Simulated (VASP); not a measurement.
Set up this calculation in VASP 6.6.1, as the native input.

```yaml
Task: relaxation of the atoms
Functional: PBEsol
Potentials_or_basis: VASP PAW PBE potentials, release 64 (N)
Cutoff: 520 eV
k_mesh: 1 × 1 × 1
Occupations: gaussian, width 0.005 eV
Spin: no spin polarisation
Dipole_correction: no
Further_INCAR_settings: ALGO = Normal; EDIFF = 1e-07; ISYM = 0; NELMDL = -8; IBRION = 2; EDIFFG = -0.01; NSW = 100
```

The structure of N2 lies in POSCAR:

```
N
1.0
   15.0000000000      0.0000000000      0.0000000000
    0.0000000000     15.5000000000      0.0000000000
    0.0000000000      0.0000000000     16.0000000000
N
2
Direct
    0.5017982093      0.4990469909      0.4667333543
    0.4982017907      0.5009530091      0.5332666457
```

The input as run:

INCAR

```
PREC = Accurate ; ENCUT = 520
EDIFF = 1E-7 ; ISMEAR = 0
SIGMA = 0.005 ; LREAL = F
LASPH = T ; NELM = 120
ALGO = Normal ; ISIF = 2
LWAVE = F ; LCHARG = F
GGA = PS ; IBRION = 2
NSW = 100 ; EDIFFG = -0.01
ISYM = 0 ; GGA_COMPAT = F
NELMIN = 4 ; NELMDL = -8
```

KPOINTS

```
Automatic mesh
0
Gamma
  1 1 1
```

Potentials or basis: VASP PAW PBE potentials, release 64 (N).

Run with:

```sh
$ cat potpaw_PBE.64/N/POTCAR > POTCAR
$ mpirun -np 1 vasp_gam > vasp.out
```

Results of the run:

```yaml
Largest_force_after_relaxing: 0.004 eV/Å
Gap_between_the_frontier_levels: 8.05 eV
```

Caveat: the standard files for N, O and F lose accuracy on very short bonds; the PAW data sets were made with another functional, which shifts forces and pressure a little.

Run time: 27 min on 1 thread of Intel(R) Xeon(R) Platinum 8259CL CPU @ 2.50GHz (Skylake/Cascade Lake), on a shared host, peak memory 2.1 GiB.
